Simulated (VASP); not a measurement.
Input of a VASP 6.6.1 run:

The input INCAR:

```
PREC = Accurate
ENCUT = 520
EDIFF = 1E-6
ISMEAR = -1
SIGMA = 0.1
LREAL = False
LASPH = True
NELM = 100
ALGO = Normal
ISIF = 2
LWAVE = False
LCHARG = True
GGA = B5
ALDAX = 1.0
AGGAX = 1.0
AGGAC = 1.0
ALDAC = 0.0
LELF = True
LVHAR = True
NBANDS = 16
```

File KPOINTS:

```
regular mesh
0
Gamma
  12 12 12
```

File POSCAR:

```
Co
1.0
    0.0000000000      2.5977491842      2.5977491842
    2.5977491842      0.0000000000      2.5977491842
    2.5977491842      2.5977491842      0.0000000000
Co
2
Direct
    0.1250000000      0.1250000000      0.1250000000
    0.8750000000      0.8750000000      0.8750000000
```

Potentials or basis: VASP PAW PBE potentials, release 64 (Co).

Launch:

```sh
$ cat potpaw_PBE.64/Co/POTCAR > POTCAR
$ mpirun -np 1 vasp_std > vasp.out
```

Problem. Estimate the band gap on the k mesh.

Solution. Zero (band 9 reaches 5.41 eV, above the bottom of band 10 at 4.83 eV).

Problem. Predict the pressure.

Solution. -9.8 GPa.

Caveat: the PAW data sets were made with another functional, which shifts forces and pressure a little; the run has no spin polarisation. Spin polarisation is off, so any magnetic state and its effect on volume and gap are missing.

The BLYP single point behind this (2 atoms in its input) took 26 s on one MPI rank of Intel Xeon 6975P-C. The host was shared with other jobs, which can slow a run.
